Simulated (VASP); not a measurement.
**Ba: single point with LDA**

Crystal: Ba.

```
Ba
1.0
     7.08813    0.00000    0.00000
    -3.54407    6.13850    0.00000
     0.00000    0.00000    3.96084
Ba
2
Direct
  0.33333 0.66667 0.50000
  0.66667 0.33333 0.50000
```

This isn't the form of Ba at room conditions, which is bcc.

| Quantity | Value |
| --- | --- |
| Program | VASP 6.6.1 |
| Task | single point |
| Functional | LDA |
| Potentials or basis | VASP PAW LDA potentials, release 64 (Ba_sv) |
| Cutoff | 500 eV |
| k mesh | 5 × 5 × 7 |
| Occupations | gaussian, width 0.15 eV |
| Spin | no spin polarisation |

```yaml
Pressure: -0.6 GPa
Band_gap_on_the_k_mesh: zero (bands 10 and 11 overlap by 0.66 eV)
```

Stress tensor (GPa, compression positive):
```
-0.39  0.00  0.00
 0.00 -0.39  0.00
 0.00  0.00 -0.93
```

Levels at points of the mesh, in eV from the Fermi level:
```csv
k point,band 6,band 7,band 8,band 9,band 10,band 11,band 12,band 13,band 14,band 15
"(0.00, 0.00, 0.00)",-14.27,-14.04,-13.97,-2.23,0.08,0.19,0.72,0.72,0.93,0.93
```

It took 53 s on 1 thread of Intel Xeon 8481C, with other jobs on the host, peak memory 0.24 GiB.

Caveat: spin-orbit coupling is left out, which moves the levels of the heavy elements.
